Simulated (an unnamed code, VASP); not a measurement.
## Al16AsO24: VASP beside the unnamed code

```
Al O As
1.0
    -4.75897   -2.74759    4.33216
     4.75897   -2.74759    4.33216
     0.00000    5.49519    4.33216
Al O As
16 24 1
Direct
  0.62962 0.64077 0.63809
  0.85584 0.82140 0.79215
  0.35079 0.35430 0.35719
  0.14880 0.15207 0.16331
  0.14265 0.14609 0.63932
  0.34325 0.35169 0.85341
  0.85715 0.84950 0.36376
  0.65151 0.64723 0.15121
  0.15729 0.63882 0.15417
  0.35124 0.85174 0.35240
  0.84212 0.36360 0.85513
  0.63457 0.15614 0.64707
  0.62093 0.15552 0.15758
  0.85508 0.34886 0.36461
  0.35274 0.85032 0.84963
  0.16070 0.64167 0.64067
  0.24754 0.39920 0.59656
  0.40639 0.59418 0.25025
  0.59667 0.25140 0.40237
  0.74565 0.59237 0.41053
  0.57657 0.41419 0.73942
  0.40181 0.74747 0.59266
  0.73021 0.90388 0.59187
  0.94016 0.09342 0.33604
  0.10529 0.74205 0.40224
  0.27305 0.09843 0.40483
  0.10808 0.89360 0.71437
  0.89243 0.25593 0.61876
  0.75247 0.39985 0.10698
  0.90867 0.58807 0.73472
  0.09419 0.26715 0.90474
  0.24739 0.60094 0.90236
  0.09897 0.40107 0.26139
  0.91008 0.71820 0.13041
  0.25615 0.90155 0.09724
  0.39197 0.09695 0.75119
  0.60001 0.74049 0.89807
  0.69176 0.15094 0.89878
  0.59407 0.89915 0.25313
  0.38983 0.25928 0.10093
  0.89946 0.99737 0.01450
```

Alike in both runs: functional LDA; k mesh 2 × 2 × 2; occupations gaussian, width 0.02 eV; collinear spin.

The unnamed code relaxed the structure, and its values are those at the end. VASP's run is a single point on that final structure, the one shown.

```csv
,VASP,unnamed code
version,VASP 6.6.1,unnamed code
potentials or method,"VASP PAW LDA potentials, release 64 (Al, O, As)","scalar-relativistic, plane waves, PAW"
plane-wave cutoff (eV),520,420
valence electrons in the cell,197,207
```

The unnamed code gave:

- rms of the force components (eV/Å): 0.003
- net moment per atom (μB): 0.02
- size of the moment on the site where the two differ most (μB): 0.15

Estimate VASP's values.

rms of the force components (eV/Å): 0.022; net moment per atom (μB): 0.02; size of the moment on the site where the two differ most (μB): 0.32.

The unnamed code warns that its potentials were made for another functional, while VASP's fit it. LDA's correlation is that of Perdew and Zunger in VASP and of Perdew and Wang (1992) in the unnamed code. Site moments also hang on the region over which each program counts them. VASP's potentials hold 197 valence electrons a cell and the unnamed code's 207, so a difference there can come from the potentials and not from the codes.

The k mesh is coarse, so the values compare programs but aren't converged.

Cost of the runs:

- unnamed code: 97 s of wall time on 4 threads of an Intel Xeon Platinum 8375C (Ice Lake), started by `dft run input.yaml --threads 4 --pin off --max-ram 10240MiB --backend cpu --events-out ev --progress --plain --runs-dir out`.

Each run was timed once on a shared host, so it is rough. The unnamed code's time covers its whole relaxation, of 10 steps. The unnamed code was a development build. These times show the scale of the cost.
